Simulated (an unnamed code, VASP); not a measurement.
**AlAs in VASP and in the unnamed code**

Contents of INCAR:

```
SYSTEM = AlAs
PREC = Accurate
ENCUT = 500
EDIFF = 1E-6
ISMEAR = 0
SIGMA = 0.01
LREAL = .False.
LASPH = .True.
NELM = 120
ALGO = Normal
ISIF = 2
LWAVE = .False.
LCHARG = .False.
GGA = PE
NBANDS = 11
GGA_COMPAT = .False.
```

Contents of KPOINTS:

```
Automatic mesh
0
Gamma
  4 4 4
  0 0 0
```

POSCAR

```
AlAs
1.0
    0.0000000000      2.7428411000      2.7428411000
    2.7428411000      0.0000000000      2.7428411000
    2.7428411000      2.7428411000      0.0000000000
Al As
1 1
Direct
    0.0000000000      0.0000000000      0.0000000000
    0.2500000000      0.2500000000      0.2500000000
```

Input for the unnamed code:

```yaml
crystal:
  lattice:
    - [0.0, 2.7428411, 2.7428411]
    - [2.7428411, 0.0, 2.7428411]
    - [2.7428411, 2.7428411, 0.0]
  atoms:
    - { symbol: Al, position: [0.0, 0.0, 0.0] }
    - { symbol: As, position: [0.25, 0.25, 0.25] }
basis:
  precision: f64
  xc_grid: 2
  ecutwfc: 700
  ecutrho_ratio: 4
kpoints:
  mp_grid: { grid: [4, 4, 4], shift: [0, 0, 0] }
hamiltonian:
  xc: pbe
  dispersion: none
  pseudopotentials:
    kind: paw
    paw:
      Al: "pseudopotentials/Al.paw"
      As: "pseudopotentials/As.paw"
magnetization:
  spin_polarized: false
scf:
  lower_state_search: "off"
  max_iter: 200
  occupations: { method: fixed }
  convergence: { dr2_threshold: "1e-10 eV" }
output:
  forces: true
  stress: true
  eigenvalues: true
```

Alike in both runs: task single point; functional PBE; k mesh 4 × 4 × 4; no spin polarisation.

```csv
,VASP,unnamed code
version,VASP 6.6.1,unnamed-code-dev
potentials or method,"VASP PAW PBE potentials, release 64 (Al, As), cutoff 500 eV",hard PAW set made for 700 eV
occupations,"gaussian, width 0.01 eV",fixed
```

```tsv
	VASP	unnamed code	unnamed code less VASP
gap on the k mesh at the Fermi level (eV)	1.23	1.24	+0.011
```

The k mesh is coarse, so the values compare programs but aren't converged.
